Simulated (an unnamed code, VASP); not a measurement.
Ru: VASP beside the unnamed code

```xyz
2
Lattice="2.7058 0.0000 0.0000 -1.3529 2.3433 0.0000 0.0000 0.0000 4.2819" Properties=species:S:1:pos:R:3 pbc="T T T"
Ru    0.0000    1.7122    0.7705
Ru    1.3529    0.7811    3.2114
```

Alike in both runs: task single point; functional PBE; k mesh 24 × 24 × 12; occupations gaussian, width 0.15 eV; no spin polarisation.

|  | VASP | unnamed code |
| --- | --- | --- |
| version | VASP 6.6.1 | unnamed code |
| potentials or method | VASP PAW PBE potentials, release 64 (Ru_pv) | scalar-relativistic, plane waves, PAW |
| plane-wave cutoff (eV) | 520 | 420 |
| valence electrons in the cell | 28 | 32 |

```csv
,VASP,unnamed code,unnamed code less VASP
gap on the k mesh at the Fermi level (eV),none,none,-
pressure (GPa),23.1,22.7,-0.39
"traceless stress, the component that is largest in VASP (GPa)",15.77,15.45,-0.321
rms of the force components (eV/Å),2.903,2.847,-0.0555
```

Atom by atom the forces differ by 0.055 eV/Å (rms over components). A gap of «none» marks a metal or a gap that the smearing closes. The functional is the same, so the differences come from potentials, cutoffs and numerics. VASP's potentials hold 28 valence electrons a cell and the unnamed code's 32, so a difference there can come from the potentials and not from the codes.

How long it took:

- unnamed code: 48 s of wall time on 1 thread of an Intel Xeon Platinum 8375C (Ice Lake), started by `dft run input.yaml --threads 1 --pin off --max-ram 2560MiB --backend cpu --events-out ev --progress --plain --runs-dir out`.

Each time is that of a single run on a shared host, so it is rough. A time includes anything else that the run computed. The unnamed code was a development build.
